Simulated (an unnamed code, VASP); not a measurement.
# Two plane-wave programs on ZnInC4N4

```
CELL_PARAMETERS angstrom
6.11559 0.00000 0.00000
0.00000 6.11559 0.00000
0.00000 0.00000 6.11559
ATOMIC_POSITIONS crystal
Zn 0.50000 0.50000 0.50000
In 0.00000 0.00000 0.00000
C 0.20433 0.20433 0.20433
C 0.20433 0.79567 0.79567
C 0.79567 0.20433 0.79567
C 0.79567 0.79567 0.20433
N 0.31491 0.31491 0.31491
N 0.31491 0.68509 0.68509
N 0.68509 0.31491 0.68509
N 0.68509 0.68509 0.31491
```

Alike in both runs: task single point; functional PBE; k mesh 4 × 4 × 4; occupations gaussian, width 0.1 eV; collinear spin.

|  | VASP | unnamed code |
| --- | --- | --- |
| version | VASP 6.6.1 | unnamed code |
| potentials or method | VASP PAW PBE potentials, release 64 (Zn, In_d, C, N) | scalar-relativistic, plane waves, PAW |
| plane-wave cutoff (eV) | 520 | 420 |
| valence electrons in the cell | 61 | 61 |

|  | VASP | unnamed code | unnamed code less VASP |
| --- | --- | --- | --- |
| gap on the k mesh at the Fermi level (eV) | none | none | - |
| pressure (GPa) | 0.6 | 0.2 | -0.37 |
| rms of the force components (eV/Å) | 0.180 | 0.005 | -0.1750 |
| net moment per atom (μB) | 0.08 | 0.08 | -0.001 |
| size of the moment on the site where the two differ most (μB) | 0.05 | 0.02 | -0.032 |

Site moments also hang on the region over which each program counts them. Atom by atom the forces differ by 0.185 eV/Å (rms over components). A gap of «none» marks a metal or a gap that the smearing closes. One of these differences is far larger than is usual between the two programs; its cause wasn't traced. With one functional, cell and mesh, what is left measures potentials, basis and numerics. The unnamed code's warnings: seeded moment not kept.

Noted on VASP's run: the standard files for N, O and F lose accuracy on very short bonds.

How long it took:

|  | VASP | unnamed code |
| --- | --- | --- |
| wall time | not given | 21 s |
| run on | 1 core | 1 thread |
| processor | Intel Xeon Platinum 8375C (Ice Lake) | Intel Xeon 6975P-C (Granite Rapids) |
| launch command | `mpirun -np 1 vasp_std > vasp.out` | `dft run input.yaml --threads 1 --pin off --max-ram 2560MiB --backend cpu --events-out ev --progress --plain --runs-dir out` |

Each time is that of a single run on a host shared with other jobs, which can slow it. A run may also have computed things that aren't shown. The unnamed code was a development build.
